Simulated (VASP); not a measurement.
The system is TaAs3.

```xyz
4
Lattice="4.2596 0.0000 0.0000 0.0000 4.2596 0.0000 0.0000 0.0000 4.2596" Properties=species:S:1:pos:R:3 pbc="T T T"
Ta    0.0000    0.0000    0.0000
As    0.0000    2.1298    2.1298
As    2.1298    0.0000    2.1298
As    2.1298    2.1298    0.0000
```

| Property | Result |
| --- | --- |
| Program | VASP 6.6.1 |
| Task | relaxation of cell and atoms |
| Functional | PBE |
| Potentials or basis | VASP PAW PBE potentials, release 64 (Ta_pv, As) |
| Cutoff | 500 eV |
| k mesh | 4 × 4 × 4 |
| Occupations | gaussian, width 0.1 eV |
| Spin | no spin polarisation |

At the start: pressure -5.7 GPa; volume 19.32 Å³/atom.

Question: How do energy, volume and symmetry change on relaxing?

Answer: Over 3 steps the energy falls by 20.8 meV/atom and the volume is 18.22 Å³/atom (-5.7 %); space group Pm-3m (No. 221, to 0.1 Å) before and after.

Step by step:
| step | energy change (eV) | largest force (eV/Å) | pressure (GPa) | volume (Å³) |
| --- | --- | --- | --- | --- |
| 1 | 0.0000 | 0.0000 | -5.69 | 77.29 |
| 2 | -0.0379 | 0.0000 | 5.04 | 69.87 |
| 3 | -0.0831 | 0.0000 | -0.02 | 72.87 |

Final structure:
```
CELL_PARAMETERS angstrom
4.17680 0.00000 0.00000
0.00000 4.17680 0.00000
0.00000 0.00000 4.17680
ATOMIC_POSITIONS crystal
Ta 0.00000 0.00000 0.00000
As 0.00000 0.50000 0.50000
As 0.50000 0.00000 0.50000
As 0.50000 0.50000 0.00000
```

Caveat: the k points lie up to 0.38 Å⁻¹ apart in the final cell, too coarse for converged energies and pressures of a metal; the highest band is partly filled, so the run has too few bands.

Timing: the PBE cell relaxation behind this (4 atoms in its input) took 46 s of wall time on one MPI rank of AMD EPYC (Zen 4). The command was `mpirun -np 1 vasp_std > vasp.out`. The host was shared, so the time is rough.
